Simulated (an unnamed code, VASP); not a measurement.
# Sr in VASP and in the unnamed code

File INCAR:

```
SYSTEM = Sr
ALGO = Normal
EDIFF = 1E-6
EDIFFG = -0.01
ENCUT = 600
IBRION = 2
ISIF = 3
ISMEAR = -1
LASPH = .True.
LCHARG = .False.
LREAL = .False.
LWAVE = .False.
NELM = 60
NSW = 80
PREC = Accurate
SIGMA = 0.1
```

KPOINTS

```
k-points
0
Gamma
  8 8 8
  0 0 0
```

File POSCAR:

```
Sr
1.0
    3.9327266275      0.0000000000      0.0000000000
    0.0000000000      3.9327266275      0.0000000000
    0.0000000000      0.0000000000      3.9327266275
Sr
1
Direct
    0.0000000000      0.0000000000      0.0000000000
```

Input for the unnamed code:

```yaml
crystal:
  lattice:
    - [3.9327266275, 0.0, 0.0]
    - [0.0, 3.9327266275, 0.0]
    - [0.0, 0.0, 3.9327266275]
  atoms:
    - { symbol: Sr, position: [0.0, 0.0, 0.0] }
hamiltonian:
  xc: lda
  pseudopotentials:
    kind: paw
    paw:
      Sr: "pseudopotentials/Sr.paw"
basis:
  ecutwfc: 420
  fft_grid_basis: typed
kpoints:
  mp_grid: { grid: [8, 8, 8], shift: [0, 0, 0] }
magnetization:
  spin_polarized: false
scf:
  occupations: { method: fermi_dirac, width: 0.1 }
relax:
  max_steps: 60
  f_tol: 0.01
  cell: {}
```

Alike in both runs: task relaxation of cell and atoms; functional LDA; k mesh 8 × 8 × 8; occupations fermi-dirac, width 0.1 eV; no spin polarisation.

|  | VASP | unnamed code |
| --- | --- | --- |
| version | VASP 6.6.1 | unnamed code |
| potentials or method | VASP PAW LDA potentials, release 64 (Sr_sv), cutoff 600 eV | plane waves (420 eV) with PAW, scalar-relativistic |
| valence electrons in the cell | 10 | 10 |

|  | VASP | unnamed code | unnamed code less VASP |
| --- | --- | --- | --- |
| relaxed volume (Å³/atom) | 49.32 | 49.38 | +0.060 |
| relaxed cell length with the largest relative difference (Å) | 3.667 | 3.669 | +0.0015 |

The unnamed code warns that its potentials were made for another functional, while VASP's fit it. LDA's correlation is that of Perdew and Zunger in VASP and of Perdew and Wang (1992) in the unnamed code.

Noted on VASP's run: the volume moved by over 15 %.

How long it took:

|  | VASP | unnamed code |
| --- | --- | --- |
| wall time | not given | 3.3 s |
| run on | 1 core | 2 threads |
| processor | Intel Xeon Platinum 8488C (Sapphire Rapids) | Arm Neoverse V1 |
| launch command | `mpirun -np 1 vasp_std > vasp.out` | `dft run input.yaml --threads 2 --pin off --max-ram 5120MiB --backend cpu --events-out ev --progress --plain --runs-dir out` |

Each time is that of a single run on a host shared with other jobs, which can slow it. The unnamed code's time covers its whole relaxation, of 5 steps. The unnamed code was a development build.
